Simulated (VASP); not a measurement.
# GaB (P4/mmm) in VASP: a series of runs

The runs below take GaB through single point, with PBE-based screened hybrid with 20 % exact exchange, PBE-based screened hybrid with 25 % exact exchange.

All numbers are computed with VASP 6.6.1; they aren't measurements. Logs are shortened: lines on timing, memory, paths and dates and some standing lists are left out, and cuts for length are marked.

## (1) The cell of the first run

It takes space group P4/mmm (No. 123, tetragonal). The conventional cell has a = 2.718 Å, b = 2.718 Å, c = 3.236 Å, α = 90.00°, β = 90.00°, γ = 90.00°. Ga (site symmetry 4/mmm) has 8 B at 2.51 Å and 6 Ga at 2.72 to 3.24 Å within 3.3 Å. B (site symmetry 4/mmm) has 8 Ga at 2.51 Å and 6 B at 2.72 to 3.24 Å within 3.3 Å.

## (2) Single point, PBE-based screened hybrid with 20 % exact exchange

File POSCAR:

```
GaB
1.0
    2.7182400000      0.0000000000      0.0000000000
    0.0000000000      2.7182400000      0.0000000000
    0.0000000000      0.0000000000      3.2362100000
Ga B
1 1
Direct
    0.5000000000      0.5000000000      0.5000000000
    0.0000000000      0.0000000000      0.0000000000
```

File INCAR.step1:

```
ALGO = Normal
EDIFF = 1E-5
ENCUT = 520
GGA = PE
ISIF = 2
ISMEAR = -1
LASPH = True
LCHARG = False
LREAL = False
LWAVE = True
NBANDS = 15
NELM = 80
PREC = Accurate
SIGMA = 0.05
```

File INCAR.step2:

```
AEXX = 0.2
ALGO = Normal
EDIFF = 1E-6
ENCUT = 520
GGA = PE
HFSCREEN = 0.2
ISIF = 2
ISMEAR = -1
ISTART = 1
LASPH = True
LCHARG = False
LHFCALC = True
LREAL = False
LWAVE = False
NBANDS = 15
NELM = 80
PREC = Accurate
PRECFOCK = Normal
SIGMA = 0.05
```

File KPOINTS:

```
k-points
0
Gamma
  5 5 4
```

Potentials or basis: VASP PAW PBE potentials, release 64 (Ga_d, B).

Run with:

```sh
cat potpaw_PBE.64/Ga_d/POTCAR potpaw_PBE.64/B/POTCAR > POTCAR
cp INCAR.step1 INCAR
mpirun -np 1 vasp_std > vasp.out
cp INCAR.step2 INCAR
mpirun -np 1 vasp_std > vasp.out
```

OUTCAR:

```text
AEXX = 0.2
   EDIFF = 1E-6
   ENCUT = 520
   GGA = PE
   HFSCREEN = 0.2
   ISIF = 2
   ISMEAR = -1
   ISTART = 1
   LASPH = True
   LHFCALC = True
   LREAL = False
   NELM = 80
   PREC = Accurate
   PRECFOCK = Normal

 ion  position               nearest neighbor table
   1  0.500  0.500  0.500-   2 2.51   2 2.51   2 2.51   2 2.51   2 2.51   2 2.51   2 2.51   2 2.51

   2  0.000  0.000  0.000-   1 2.51   1 2.51   1 2.51   1 2.51   1 2.51   1 2.51   1 2.51   1 2.51

  LATTYP: Found a simple tetragonal cell.
 ALAT       =     2.7182400000
 C/A-ratio  =     1.1905534463

  Lattice vectors:

 A1 = (   2.7182400000,   0.0000000000,   0.0000000000)
 A2 = (   0.0000000000,   2.7182400000,   0.0000000000)
 A3 = (   0.0000000000,   0.0000000000,   3.2362100000)

Analysis of symmetry for initial positions (statically):
=====================================================================
 Subroutine PRICEL returns:
 Original cell was already a primitive cell.

 Routine SETGRP: Setting up the symmetry group for a
 simple tetragonal supercell.

 Subroutine GETGRP returns: Found 16 space group operations
 (whereof 16 operations were pure point group operations)
 out of a pool of 16 trial point group operations.

The static configuration has the point symmetry D_4h.

Analysis of symmetry for dynamics (positions and initial velocities):
=====================================================================
 Subroutine PRICEL returns:
 Original cell was already a primitive cell.

 Routine SETGRP: Setting up the symmetry group for a
 simple tetragonal supercell.

 Subroutine GETGRP returns: Found 16 space group operations
 (whereof 16 operations were pure point group operations)
 out of a pool of 16 trial point group operations.

The dynamic configuration has the point symmetry D_4h.

 Subroutine INISYM returns: Found 16 space group operations
 (whereof 16 operations are pure point group operations),
 and found     1 'primitive' translations

----------------------------------------------------------------------------------------

                                     Primitive cell

  volume of cell :      23.9118

  direct lattice vectors                    reciprocal lattice vectors
     2.718240000  0.000000000  0.000000000     0.367885102  0.000000000  0.000000000
     0.000000000  2.718240000  0.000000000     0.000000000  0.367885102  0.000000000
     0.000000000  0.000000000  3.236210000     0.000000000  0.000000000  0.309003433

  length of vectors
     2.718240000  2.718240000  3.236210000     0.367885102  0.367885102  0.309003433

  position of ions in fractional coordinates (direct lattice)
     0.500000000  0.500000000  0.500000000
     0.000000000  0.000000000  0.000000000

  ion indices of the primitive-cell ions
   primitive index   ion index
                 1           1
                 2           2

----------------------------------------------------------------------------------------

 KPOINTS: k-points

Automatic generation of k-mesh.
 Grid dimensions read from file:
 generate k-points for:    5    5    4

 Generating k-lattice:

  Cartesian coordinates                     Fractional coordinates (reciprocal lattice)
     0.073577020  0.000000000  0.000000000     0.200000000  0.000000000  0.000000000
     0.000000000  0.073577020  0.000000000     0.000000000  0.200000000  0.000000000
     0.000000000  0.000000000  0.077250858     0.000000000  0.000000000  0.250000000

  Length of vectors
     0.073577020  0.073577020  0.077250858

  Shift w.r.t. Gamma in fractional coordinates (k-lattice)
     0.000000000  0.000000000  0.000000000

 Subroutine IBZKPT returns following result:
 ===========================================

 Found     18 irreducible k-points:

 Following reciprocal coordinates:
            Coordinates               Weight
  0.000000  0.000000  0.000000      1.000000
  0.200000  0.000000  0.000000      4.000000
  0.400000  0.000000  0.000000      4.000000
  0.200000  0.200000  0.000000      4.000000
  0.400000  0.200000  0.000000      8.000000
  0.400000  0.400000  0.000000      4.000000
[... 10 lines left out ...]
  0.400000  0.200000  0.500000      8.000000
  0.400000  0.400000  0.500000      4.000000
   k-points           NKPTS =     18   k-points in BZ     NKDIM =    100   number of bands    NBANDS=     15
   number of dos      NEDOS =    301   number of ions     NIONS =      2
   total plane-waves  NPLWV =   9600
   dimension x,y,z NGX =    20 NGY =   20 NGZ =   24
   dimension x,y,z NGXF=    40 NGYF=   40 NGZF=   48
   ions per type =               1   1
   NGX,Y,Z   is equivalent  to a cutoff of  12.23, 12.23, 12.33 a.u.
   NGXF,Y,Z  is equivalent  to a cutoff of  24.46, 24.46, 24.66 a.u.
 SYSTEM =  unknown system
   PREC   = accura    normal or accurate (medium, high low for compatibility)
   ISTART =      1    job   : 0-new  1-cont  2-samecut
   ICHARG =      0    charge: 1-file 2-atom 10-const
   ISPIN  =      1    spin polarized calculation?
   LNONCOLLINEAR =      F non collinear calculations
   LSORBIT =      F    spin-orbit coupling
   LASPH  =      T    aspherical Exc in radial PAW
   ENCUT  =  520.0 eV  38.22 Ry    6.18 a.u.   5.05  5.05  6.02*2*pi/ulx,y,z
   NELM   =     80;   NELMIN=  2; NELMDL=  0     # of ELM steps
   EDIFF  = 0.1E-05   stopping-criterion for ELM
   LREAL  =      F    real-space projection
   EDIFFG = 0.1E-04   stopping-criterion for IOM
   NSW    =      0    number of steps for IOM
   IBRION =     -1    ionic relax: 0-MD 1-quasi-New 2-CG
   NFREE  =      0    steps in history (QN), initial steepest desc. (CG)
   ISIF   =      2    stress and relaxation
   ISYM   =      3    0-nonsym 1-usesym 2-fastsym
   POTIM  = 0.5000    time-step for ionic-motion
   TEBEG  =    0.0;   TEEND  =   0.0 temperature during run
   PSTRESS=    0.0 pullay stress
   NELECT =      16.0000    total number of electrons
   NUPDOWN=      -1.0000    fix difference up-down
   EMIN   =  10.00;   EMAX   =-10.00  energy-range for DOS
   EFERMI =   0.00;   METHOD = LEGACY
   ISMEAR =    -1;   SIGMA  =   0.05  broadening in eV -4-tet -1-fermi 0-gaus
   EFERMI_NEDOS =   21; number of points for ismear=-14 and -15
   IALGO  =     38    algorithm
   IMIX   =      1    mixing-type and parameters
     AMIX     =   0.40;   BMIX     =  1.00
     AMIX_MAG =   1.60;   BMIX_MAG =  1.00
  volume/ion in A,a.u.               =      11.96        80.68
  Fermi-wavevector in a.u.,A,eV,Ry     =   1.431894  2.705886 27.896285  2.050319
  Thomas-Fermi vector in A             =   2.551580
   LORBIT       =      0    0 simple, 1 ext, 2 COOP (PROOUT), +10 PAW based schemes
   GGA     = PE    functional components
   LHFCALC =     T    Hartree Fock is set to
   PRECFOCK=normal    Normal, Fast or Accurate (Low or Medium for compatibility)
   ENCUT4O =  -1.0   cutoff for four orbital integrals eV
   NKREDX  =     1    reduce k-point grid by
   NKREDY  =     1    reduce k-point grid by
   NKREDZ  =     1    reduce k-point grid by
   AEXX    =    0.2000 exact exchange contribution
   HFSCREEN=    0.2000 screening length (either q_TF or 0.3 A-1)
   HFSCREENC=   0.2000 screening length for correlation (either q_TF or 0.3 A-1)
   ENCUTFOCK=  -1.0 apply spherical cutoff to Coloumb kernel
   IVDW    =     0    specifies the selected vdW correction
   LEPSILON=     F    determine dielectric tensor
   LRPA    =     F    only Hartree local field effects (RPA)
 non-spin polarized calculation
  energy-cutoff  :      520.00
  volume of cell :       23.91
 maximum number of plane-waves:       654
  NGX = 16; NGY = 16; NGZ = 20

 number of electron      16.0000024 magnetization

 Free energy of the ion-electron system (eV)
  ---------------------------------------------------
  ext. energy  EPLUGINS =         0.00000000
  ---------------------------------------------------
  free energy    TOTEN  =        -7.89873152 eV

  energy without entropy =       -7.89101869  energy(sigma->0) =       -7.89487510

 E-fermi :   6.9373     XC(G=0): -10.1517

 val. band max:        6.9224098851   @ k =   0.4000   0.4000   0.2500
 cond. band min:       7.4032956528   @ k =   0.2000   0.2000   0.2500
 fundamental gap:      0.4808857677
 Fermi energy:         6.9372975555

 k-point     1 :       0.0000    0.0000    0.0000
  band No.  band energies     occupation
      1     -10.8134      2.00000
      2     -10.6543      2.00000
      3     -10.3625      2.00000
      4     -10.3625      2.00000
      5     -10.3044      2.00000
      6      -7.8582      2.00000
      7       4.9045      2.00000
      8       9.1204      0.00000
      9      10.0044      0.00000
     10      10.0044      0.00000
     11      16.5959      0.00000
     12      16.8471      0.00000
     13      21.2699      0.00000
     14      22.4312      0.00000
     15      22.4312      0.00000

 k-point     2 :       0.2000    0.0000    0.0000
  band No.  band energies     occupation
      1     -10.7423      2.00000
      2     -10.5831      2.00000
      3     -10.4383      2.00000
      4     -10.3595      2.00000
      5     -10.3558      2.00000
      6      -7.0153      2.00000
      7       5.3853      2.00000
      8       5.8415      2.00000
      9       9.8295      0.00000
     10      10.7310      0.00000
     11      17.3490      0.00000
     12      18.2281      0.00000
     13      18.5501      0.00000
     14      21.8103      0.00000
     15      23.6649      0.00000
[... 257 lines left out ...]
      3     -10.5024      2.00000
      4     -10.4702      2.00000
      5     -10.2828      2.00000
      6       0.0268      2.00000
      7       0.3152      2.00000
      8       3.8864      2.00000
      9       5.1081      2.00000
     10      10.3026      0.00000
     11      13.5034      0.00000
     12      15.8941      0.00000
     13      17.6129      0.00000
     14      25.2081      0.00000
     15      27.1808      0.00000

 k-point    18 :       0.4000    0.4000    0.5000
  band No.  band energies     occupation
      1     -10.6897      2.00000
      2     -10.6210      2.00000
      3     -10.6052      2.00000
      4     -10.2889      2.00000
      5     -10.2303      2.00000
      6       2.2639      2.00000
      7       3.0826      2.00000
      8       5.7658      2.00000
      9       6.1546      2.00000
     10       7.5910      0.00000
     11       7.8751      0.00000
     12      11.0831      0.00000
     13      12.2487      0.00000
     14      25.9861      0.00000
     15      30.3961      0.00000

------------------------ aborting loop because EDIFF is reached ----------------------------------------

  FORCE on cell =-STRESS in cart. coord.  units (eV):
  Direction    XX          YY          ZZ          XY          YZ          ZX
  --------------------------------------------------------------------------------------
  -------------------------------------------------------------------------------------
  Total       -0.3726217     -0.3726217     -0.7833629      0.0000000      0.0000000     -0.0000000
  in kB      -24.9670053    -24.9670053    -52.4881559      0.0000000      0.0000000     -0.0000000
  external PRESSURE =     -34.1407222 kB  Pullay stress =       0.0000000 kB

 VOLUME and BASIS-vectors are now :
 -----------------------------------------------------------------------------
  energy-cutoff  :      520.00
  volume of cell :       23.91
      direct lattice vectors                 reciprocal lattice vectors
     2.718240000  0.000000000  0.000000000     0.367885102  0.000000000  0.000000000
     0.000000000  2.718240000  0.000000000     0.000000000  0.367885102  0.000000000
     0.000000000  0.000000000  3.236210000     0.000000000  0.000000000  0.309003433

 POSITION                                       TOTAL-FORCE (eV/Angst)
 -----------------------------------------------------------------------------------
      1.35912      1.35912      1.61810         0.000000      0.000000      0.000000
      0.00000      0.00000      0.00000         0.000000      0.000000      0.000000
 -----------------------------------------------------------------------------------
    total drift:                               -0.000002      0.000002      0.000001

  FREE ENERGIE OF THE ION-ELECTRON SYSTEM (eV)
  ---------------------------------------------------
  free  energy   TOTEN  =        -7.8987315165 eV

  energy  without entropy=       -7.8910186899  energy(sigma->0) =       -7.89487510
```

Run time: 7.6 min. Hardware: 1 thread of Intel Xeon Platinum 8259CL at 2.50GHz (Skylake/Cascade Lake), shared host; peak memory 0.24 GiB.

What came out:

```
Free energy            : -7.8987 eV
Pressure               : -3.4 GPa
Band gap on the k mesh : zero (bands 8 and 9 overlap by 7.68 eV)
```

Caveat: the k points lie up to 0.49 Å⁻¹ apart, too coarse for converged energies and pressures of a metal; the PAW data sets were made with another functional, which shifts forces and pressure a little.

## (3) Single point, PBE-based screened hybrid with 25 % exact exchange

POSCAR is that of step 2.

File INCAR.step1:

```
PREC     = Accurate       # precision mode
ENCUT    = 520            # plane-wave cutoff, eV
EDIFF    = 1E-5           # SCF threshold, eV
ISMEAR   = -1             # smearing method
SIGMA    = 0.05           # smearing width, eV
LREAL    = False          # projectors in reciprocal space
LASPH    = True           # aspherical terms in the spheres
NELM     = 100            # most SCF steps
ALGO     = Normal         # electronic algorithm
ISIF     = 2              # what is computed and relaxed
LWAVE    = True           # write WAVECAR
LCHARG   = False          # write CHGCAR
NBANDS   = 15             # bands
GGA      = PE             # functional
```

File INCAR.step2:

```
PREC     = Accurate       # precision mode
ENCUT    = 520            # plane-wave cutoff, eV
EDIFF    = 1E-7           # SCF threshold, eV
ISMEAR   = -1             # smearing method
SIGMA    = 0.05           # smearing width, eV
LREAL    = False          # projectors in reciprocal space
LASPH    = True           # aspherical terms in the spheres
NELM     = 100            # most SCF steps
ALGO     = Normal         # electronic algorithm
ISIF     = 2              # what is computed and relaxed
LWAVE    = False          # write WAVECAR
LCHARG   = False          # write CHGCAR
GGA      = PE             # functional
LHFCALC  = True           # exact exchange
AEXX     = 0.25           # exact-exchange fraction
HFSCREEN = 0.2            # screening, 1/A
PRECFOCK = Normal       
NBANDS   = 15             # bands
ISTART   = 1
```

File KPOINTS:

```
regular mesh
0
Gamma
  5 5 4
```

Potentials or basis: VASP PAW PBE potentials, release 64 (Ga_d, B).

Run with:

```sh
cat potpaw_PBE.64/Ga_d/POTCAR potpaw_PBE.64/B/POTCAR > POTCAR
cp INCAR.step1 INCAR
mpirun -np 1 vasp_std > vasp.out
cp INCAR.step2 INCAR
mpirun -np 1 vasp_std > vasp.out
```

It took 8.9 min on 1 thread of Intel Xeon Platinum 8259CL at 2.50GHz (Skylake/Cascade Lake), shared host; peak memory 0.24 GiB.

The run converged. Its results:

```
Free energy            : -8.1048 eV
Pressure               : -3.9 GPa
Band gap on the k mesh : zero (bands 8 and 9 overlap by 7.88 eV)
```

Stress tensor (GPa, compression positive):
```
-2.91  0.00  0.00
 0.00 -2.91  0.00
 0.00  0.00 -5.84
```

Levels at points of the mesh, in eV from the Fermi level:
| k point | band 6 | band 7 | band 8 | band 9 | band 10 | band 11 |
| --- | --- | --- | --- | --- | --- | --- |
| (0.00, 0.00, 0.00) | -15.15 | -2.12 | 2.27 | 3.17 | 3.17 | 9.80 |
| (0.00, 0.00, 0.50) | -11.37 | -11.30 | 5.12 | 5.12 | 9.18 | 10.46 |

Caveat: the k points lie up to 0.49 Å⁻¹ apart, too coarse for converged energies and pressures of a metal; the PAW data sets were made with another functional, which shifts forces and pressure a little.

The gap in the log of VASP goes by the Fermi energy; the results here count the filled bands.